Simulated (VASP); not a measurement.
# Au (Fm-3m) in VASP: relaxation of cell and atoms with LDA

Aim: the relaxation of cell and atoms of Au with LDA.

All numbers are computed with VASP 6.6.1; they aren't measurements. Logs are shortened: lines on timing, memory, paths and dates and some standing lists are left out, and cuts for length are marked.

## 1. The cell of the first run

The structure is cubic, space group Fm-3m (No. 225). Conventional cell: a = 4.048 Å, b = 4.048 Å, c = 4.048 Å, α = 90.00°, β = 90.00°, γ = 90.00°. Within 3.8 Å of Au (site symmetry m-3m) lie 12 Au at 2.86 Å.

## 2. Relaxation of cell and atoms, LDA

The input, INCAR:

```
SYSTEM = Au
  ALGO = Normal
  EDIFF = 1E-7
  EDIFFG = -0.001
  ENCUT = 500
  GGA_COMPAT = .False.
  IBRION = 2
  ISIF = 3
  ISMEAR = -1
  LASPH = .True.
  LCHARG = .False.
  LREAL = .False.
  LWAVE = .False.
  NELM = 120
  NELMIN = 4
  NSW = 80
  PREC = Accurate
  SIGMA = 0.15
```

The input, KPOINTS:

```
k-points
0
Gamma
  16 16 16
  0 0 0
```

The input, POSCAR:

```
Au
1.0
    0.0000000000      2.0238288612      2.0238288612
    2.0238288612      0.0000000000      2.0238288612
    2.0238288612      2.0238288612      0.0000000000
Au
1
Direct
    0.0000000000      0.0000000000      0.0000000000
```

Potentials or basis: VASP PAW LDA potentials, release 64 (Au).

Command:

```
$ cat potpaw_LDA.64/Au/POTCAR > POTCAR
$ mpirun -np 1 vasp_std > vasp.out
```

OUTCAR:

```text
SYSTEM = Au
   EDIFF = 1E-7
   EDIFFG = -0.001
   ENCUT = 500
   IBRION = 2
   ISIF = 3
   ISMEAR = -1
   LASPH = .True.
   LREAL = .False.
   NELM = 120
   NELMIN = 4
   NSW = 80
   PREC = Accurate

 ion  position               nearest neighbor table
   1  0.000  0.000  0.000-

  LATTYP: Found a face centered cubic cell.
 ALAT       =     4.0476577224

  Lattice vectors:

 A1 = (   0.0000000000,   2.0238288612,   2.0238288612)
 A2 = (   2.0238288612,   0.0000000000,   2.0238288612)
 A3 = (   2.0238288612,   2.0238288612,   0.0000000000)

Analysis of symmetry for initial positions (statically):
=====================================================================
 Subroutine PRICEL returns:
 Original cell was already a primitive cell.

 Routine SETGRP: Setting up the symmetry group for a
 face centered cubic supercell.

 Subroutine GETGRP returns: Found 48 space group operations
 (whereof 48 operations were pure point group operations)
 out of a pool of 48 trial point group operations.

The static configuration has the point symmetry O_h .

Analysis of symmetry for dynamics (positions and initial velocities):
=====================================================================
 Subroutine PRICEL returns:
 Original cell was already a primitive cell.

 Routine SETGRP: Setting up the symmetry group for a
 face centered cubic supercell.

 Subroutine GETGRP returns: Found 48 space group operations
 (whereof 48 operations were pure point group operations)
 out of a pool of 48 trial point group operations.

The dynamic configuration has the point symmetry O_h .

 Subroutine INISYM returns: Found 48 space group operations
 (whereof 48 operations are pure point group operations),
 and found     1 'primitive' translations

----------------------------------------------------------------------------------------

                                     Primitive cell

  volume of cell :      16.5787

  direct lattice vectors                    reciprocal lattice vectors
     0.000000000  2.023828861  2.023828861    -0.247056463  0.247056463  0.247056463
     2.023828861  0.000000000  2.023828861     0.247056463 -0.247056463  0.247056463
     2.023828861  2.023828861  0.000000000     0.247056463  0.247056463 -0.247056463

  length of vectors
     2.862126223  2.862126223  2.862126223     0.427914346  0.427914346  0.427914346

  position of ions in fractional coordinates (direct lattice)
     0.000000000  0.000000000  0.000000000

  ion indices of the primitive-cell ions
   primitive index   ion index
                 1           1

----------------------------------------------------------------------------------------

 KPOINTS: k-points

Automatic generation of k-mesh.
 Grid dimensions read from file:
 generate k-points for:   16   16   16

 Generating k-lattice:

  Cartesian coordinates                     Fractional coordinates (reciprocal lattice)
    -0.015441029  0.015441029  0.015441029     0.062500000  0.000000000  0.000000000
     0.015441029 -0.015441029  0.015441029     0.000000000  0.062500000  0.000000000
     0.015441029  0.015441029 -0.015441029     0.000000000  0.000000000  0.062500000

  Length of vectors
     0.026744647  0.026744647  0.026744647

  Shift w.r.t. Gamma in fractional coordinates (k-lattice)
     0.000000000  0.000000000  0.000000000

 Subroutine IBZKPT returns following result:
 ===========================================

 Found    145 irreducible k-points:

 Following reciprocal coordinates:
            Coordinates               Weight
  0.000000  0.000000  0.000000      1.000000
  0.062500  0.000000  0.000000      8.000000
  0.125000  0.000000  0.000000      8.000000
  0.187500  0.000000  0.000000      8.000000
  0.250000  0.000000  0.000000      8.000000
  0.312500  0.000000  0.000000      8.000000
[... 16 lines left out ...]
 -0.125000  0.062500  0.000000     24.000000
 -0.062500  0.062500  0.000000     12.000000
 [... further k-points ...]
   k-points           NKPTS =    145   k-points in BZ     NKDIM =    145   number of bands    NBANDS=      9
   number of dos      NEDOS =    301   number of ions     NIONS =      1
   total plane-waves  NPLWV =  13824
   dimension x,y,z NGX =    24 NGY =   24 NGZ =   24
   dimension x,y,z NGXF=    48 NGYF=   48 NGZF=   48
   ions per type =               1
   NGX,Y,Z   is equivalent  to a cutoff of  13.94, 13.94, 13.94 a.u.
   NGXF,Y,Z  is equivalent  to a cutoff of  27.88, 27.88, 27.88 a.u.
 SYSTEM =  Au
   PREC   = accura    normal or accurate (medium, high low for compatibility)
   ISTART =      0    job   : 0-new  1-cont  2-samecut
   ICHARG =      2    charge: 1-file 2-atom 10-const
   ISPIN  =      1    spin polarized calculation?
   LNONCOLLINEAR =      F non collinear calculations
   LSORBIT =      F    spin-orbit coupling
   LASPH  =      T    aspherical Exc in radial PAW
   ENCUT  =  500.0 eV  36.75 Ry    6.06 a.u.   5.22  5.22  5.22*2*pi/ulx,y,z
   NELM   =    120;   NELMIN=  4; NELMDL= -5     # of ELM steps
   EDIFF  = 0.1E-06   stopping-criterion for ELM
   LREAL  =      F    real-space projection
   EDIFFG = -.1E-02   stopping-criterion for IOM
   NSW    =     80    number of steps for IOM
   IBRION =      2    ionic relax: 0-MD 1-quasi-New 2-CG
   NFREE  =      1    steps in history (QN), initial steepest desc. (CG)
   ISIF   =      3    stress and relaxation
   ISYM   =      2    0-nonsym 1-usesym 2-fastsym
   POTIM  = 0.5000    time-step for ionic-motion
   TEBEG  =    0.0;   TEEND  =   0.0 temperature during run
   PSTRESS=    0.0 pullay stress
   NELECT =      11.0000    total number of electrons
   NUPDOWN=      -1.0000    fix difference up-down
   EMIN   =  10.00;   EMAX   =-10.00  energy-range for DOS
   EFERMI =   0.00;   METHOD = LEGACY
   ISMEAR =    -1;   SIGMA  =   0.15  broadening in eV -4-tet -1-fermi 0-gaus
   EFERMI_NEDOS =   21; number of points for ismear=-14 and -15
   IALGO  =     38    algorithm
   IMIX   =      4    mixing-type and parameters
     AMIX     =   0.40;   BMIX     =  1.00
     AMIX_MAG =   1.60;   BMIX_MAG =  1.00
  volume/ion in A,a.u.               =      16.58       111.88
  Fermi-wavevector in a.u.,A,eV,Ry     =   1.427870  2.698283 27.739724  2.038812
  Thomas-Fermi vector in A             =   2.547993
   LORBIT       =      0    0 simple, 1 ext, 2 COOP (PROOUT), +10 PAW based schemes
   GGA     = CA    functional components
   LHFCALC =     F    Hartree Fock is set to
   AEXX    =    0.0000 exact exchange contribution
   IVDW    =     0    specifies the selected vdW correction
   LEPSILON=     F    determine dielectric tensor
   LRPA    =     F    only Hartree local field effects (RPA)
 conjugate gradient relaxation of ions
 non-spin polarized calculation
  energy-cutoff  :      500.00
  volume of cell :       16.58
 maximum number of plane-waves:       444
 NGX is ok and might be reduce to    24

--------------------------------------- Ionic step        1  -------------------------------------------

 number of electron      10.9999999 magnetization

 Free energy of the ion-electron system (eV)
  ---------------------------------------------------
  ext. energy  EPLUGINS =         0.00000000
  ---------------------------------------------------
  free energy    TOTEN  =        -4.45538434 eV

  energy without entropy =       -4.43452697  energy(sigma->0) =       -4.44495566

------------------------ aborting loop because EDIFF is reached ----------------------------------------

  FORCE on cell =-STRESS in cart. coord.  units (eV):
  Direction    XX          YY          ZZ          XY          YZ          ZX
  --------------------------------------------------------------------------------------
  -------------------------------------------------------------------------------------
  Total        0.0593807      0.0593807      0.0593807     -0.0000000      0.0000000      0.0000000
  in kB        5.7385769      5.7385769      5.7385769     -0.0000000      0.0000000      0.0000000
  external PRESSURE =       5.7385769 kB  Pullay stress =       0.0000000 kB
[... 86 lines left out ...]
  FREE ENERGIE OF THE ION-ELECTRON SYSTEM (eV)
  ---------------------------------------------------
  free  energy   TOTEN  =        -4.4554717143 eV

  energy  without entropy=       -4.4345926557  energy(sigma->0) =       -4.44503218

[... ionic steps 4 to 7 ...]

--------------------------------------- Ionic step        8  -------------------------------------------

 number of electron      10.9999999 magnetization

------------------------ aborting loop because EDIFF is reached ----------------------------------------

  FORCE on cell =-STRESS in cart. coord.  units (eV):
  Direction    XX          YY          ZZ          XY          YZ          ZX
  --------------------------------------------------------------------------------------
  -------------------------------------------------------------------------------------
  Total        0.0010664      0.0010664      0.0010664      0.0000000      0.0000000      0.0000000
  in kB        0.1027612      0.1027612      0.1027612      0.0000000      0.0000000      0.0000000
  external PRESSURE =       0.1027612 kB  Pullay stress =       0.0000000 kB
[... 55 lines left out ...]
  energy  without entropy=       -4.4345935207  energy(sigma->0) =       -4.44503264

--------------------------------------- Ionic step       10  -------------------------------------------

 number of electron      10.9999999 magnetization

 Free energy of the ion-electron system (eV)
  ---------------------------------------------------
  ext. energy  EPLUGINS =         0.00000000
  ---------------------------------------------------
  free energy    TOTEN  =        -4.45547176 eV

  energy without entropy =       -4.43459351  energy(sigma->0) =       -4.44503263

 E-fermi :   9.7123     XC(G=0): -13.1266

 val. band max:        9.7016248962   @ k =   0.5000   0.3125   0.1250
 cond. band min:       9.7282304305   @ k =   0.5000   0.1875   0.0625
 fundamental gap:      0.0266055343
 Fermi energy:         9.7122715366

 k-point     1 :       0.0000    0.0000    0.0000
  band No.  band energies     occupation
      1      -0.4704      2.00000
      2       4.8603      2.00000
      3       4.8603      2.00000
      4       4.8603      2.00000
      5       6.4669      2.00000
      6       6.4669      2.00000
      7      24.1571      0.00000
      8      28.2541      0.00000
      9      28.2541      0.00000
[... 265 lines left out ...]
 k-point    24 :      -0.0625    0.0625    0.0000
  band No.  band energies     occupation
      1      -0.1022      2.00000
      2       4.7216      2.00000
      3       4.9776      2.00000
      4       5.0140      2.00000
      5       6.3340      2.00000
      6       6.4928      2.00000
      7      24.5909      0.00000
      8      26.5724      0.00000
      9      28.0726      0.00000

 [... further k-points ...]
[... 5 lines left out ...]
  --------------------------------------------------------------------------------------
  -------------------------------------------------------------------------------------
  Total        0.0009973      0.0009973      0.0009973     -0.0000000     -0.0000000      0.0000000
  in kB        0.0960960      0.0960960      0.0960960     -0.0000000     -0.0000000      0.0000000
  external PRESSURE =       0.0960960 kB  Pullay stress =       0.0000000 kB
[... 16 lines left out ...]
  FREE ENERGIE OF THE ION-ELECTRON SYSTEM (eV)
  ---------------------------------------------------
  free  energy   TOTEN  =        -4.4554717596 eV

  energy  without entropy=       -4.4345935063  energy(sigma->0) =       -4.44503263

 reached required accuracy - stopping structural energy minimisation
```

Run time: 46 s. Hardware: 1 thread of Intel Xeon (Emerald Rapids), shared host; peak memory 0.15 GiB.

Results:

```
Free energy                           : -4.4555 eV
Relaxed volume                        : 16.63 Å³/atom
Relaxed cell                          : a = 2.865 Å, b = 2.865 Å, c = 2.865 Å, α = 60.00°, β = 60.00°, γ = 60.00°
Space group after relaxing (to 0.1 Å) : Fm-3m (No. 225)
Energy gained by relaxing             : 0.1 meV/atom
Ionic steps                           : 10
Pressure after relaxing               : 0.0 GPa
Band gap on the k mesh                : zero (an odd number of electrons rules out a gap without spin polarisation)
```

Final structure:
```xyz
1
Lattice="0.0000 2.0258 2.0258 2.0258 0.0000 2.0258 2.0258 2.0258 0.0000" Properties=species:S:1:pos:R:3 pbc="T T T"
Au    0.0000    0.0000    0.0000
```

Levels at points of the mesh, in eV from the Fermi level:
```tsv
k point	band 3	band 4	band 5	band 6	band 7	band 8	band 9
(0.00, 0.00, 0.00)	-4.85	-4.85	-3.25	-3.25	14.44	18.54	18.54
(0.50, 0.00, 0.00)	-4.89	-1.99	-1.99	-1.13	3.18	13.91	17.20
(0.50, 0.50, 0.00)	-2.02	-1.65	-1.65	0.89	5.94	9.98	9.98
```

Caveat: spin-orbit coupling is left out, which moves the levels of the heavy elements.

The gap in the log of VASP goes by the Fermi energy; the results here count the filled bands.